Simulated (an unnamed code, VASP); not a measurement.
## One calculation of TiCo3, two programs

Contents of POSCAR:

```
TiCo3
1.0
    3.6575561448      0.0000000000      0.0000000000
    0.0000000000      3.6575561448      0.0000000000
    0.0000000000      0.0000000000      3.6575561448
Ti Co
1 3
Direct
    0.0000000000      0.0000000000      0.0000000000
    0.0000000000      0.5000000000      0.5000000000
    0.5000000000      0.0000000000      0.5000000000
    0.5000000000      0.5000000000      0.0000000000
```

INCAR.step1

```
PREC     = Accurate       # precision mode
ENCUT    = 520            # plane-wave cutoff, eV
ISMEAR   = 0              # smearing method
SIGMA    = 0.1            # smearing width, eV
LREAL    = F              # projectors in reciprocal space
LASPH    = T              # aspherical terms in the spheres
NELM     = 150            # most SCF steps
ISPIN    = 2              # spin polarisation
MAGMOM   = -0.7 1.46 1.46 1.46 # initial moments
LMAXMIX  = 4              # l up to which the mixer works
NBANDS   = 32             # bands
GGA      = PE             # functional
ALGO     = Normal         # electronic algorithm
EDIFF    = 1E-4           # SCF threshold, eV
LWAVE    = T              # write WAVECAR
LCHARG   = F              # write CHGCAR
```

The input INCAR.step2:

```
PREC     = Accurate       # precision mode
ENCUT    = 520            # plane-wave cutoff, eV
EDIFF    = 1E-6           # SCF threshold, eV
ISMEAR   = 0              # smearing method
SIGMA    = 0.1            # smearing width, eV
LREAL    = F              # projectors in reciprocal space
LASPH    = T              # aspherical terms in the spheres
NELM     = 150            # most SCF steps
ALGO     = Normal         # electronic algorithm
ISIF     = 2              # what is computed and relaxed
LWAVE    = F              # write WAVECAR
LCHARG   = T              # write CHGCAR
ISPIN    = 2              # spin polarisation
MAGMOM   = -0.7 1.46 1.46 1.46 # initial moments
LORBIT   = 11             # projections on sites
LMAXMIX  = 4              # l up to which the mixer works
METAGGA  = R2SCAN         # meta-GGA
LMIXTAU  = T            
LELF     = T              # ELF
LVHAR    = T            
NBANDS   = 32             # bands
ISTART   = 1
```

KPOINTS

```
Automatic mesh
0
Gamma
  12 12 12
```

Input for the unnamed code:

```yaml
crystal:
  lattice:
    - [3.6575561448, 0.0, 0.0]
    - [0.0, 3.6575561448, 0.0]
    - [0.0, 0.0, 3.6575561448]
  atoms:
    - { symbol: Ti, position: [0.0, 0.0, 0.0], spin: -0.7 }
    - { symbol: Co, position: [0.0, 0.5, 0.5], spin: 1.46 }
    - { symbol: Co, position: [0.5, 0.0, 0.5], spin: 1.46 }
    - { symbol: Co, position: [0.5, 0.5, 0.0], spin: 1.46 }
basis:
  ecutwfc: 500
kpoints:
  mp_grid: { grid: [12, 12, 12] }
hamiltonian:
  xc: r2scan
scf:
  occupations: { method: gaussian, width: 0.1 }
output:
  forces: true
  stress: true
  eigenvalues: true
  populations: true
magnetization:
  spin_polarized: true
```

Alike in both runs: task single point; functional r2SCAN; k mesh 12 × 12 × 12; occupations gaussian, width 0.1 eV; collinear spin.

|  | VASP | unnamed code |
| --- | --- | --- |
| version | VASP 6.6.1 | unnamed code |
| potentials or method | VASP PAW PBE potentials, release 64 (Ti_sv, Co) | scalar-relativistic, plane waves, PAW |
| plane-wave cutoff (eV) | 520 | 500 |
| valence electrons in the cell | 39 | 63 |

VASP gave:

| Quantity | Value |
| --- | --- |
| gap on the k mesh at the Fermi level (eV) | none |
| pressure (GPa) | -9.7 |
| net moment per atom (μB) | 0.71 |
| size of the moment on the site where the two differ most (μB) | 0.79 |

Problem. Estimate the unnamed code's values.

Solution. gap on the k mesh at the Fermi level (eV): none; pressure (GPa): -10.1; net moment per atom (μB): 0.71; size of the moment on the site where the two differ most (μB): 0.74.

VASP's potentials were made for PBE, not for r2SCAN. Site moments also hang on the region over which each program counts them. A gap of «none» marks a metal or a gap that the smearing closes. VASP's potentials hold 39 valence electrons a cell and the unnamed code's 63, so a difference there can come from the potentials and not from the codes. The unnamed code's warnings: stability check not made.

How long it took:

- unnamed code: 143 s of wall time on 1 thread of an Intel Xeon Platinum 8259CL (Skylake/Cascade Lake), started by `dft run input.yaml --threads 1 --pin off --max-ram 2560MiB --backend cpu --events-out ev --progress --plain --runs-dir out`.

Each time is that of a single run on a shared host, so it is rough. A time includes anything else that the run computed. The unnamed code was a development build. These times show the scale of the cost.
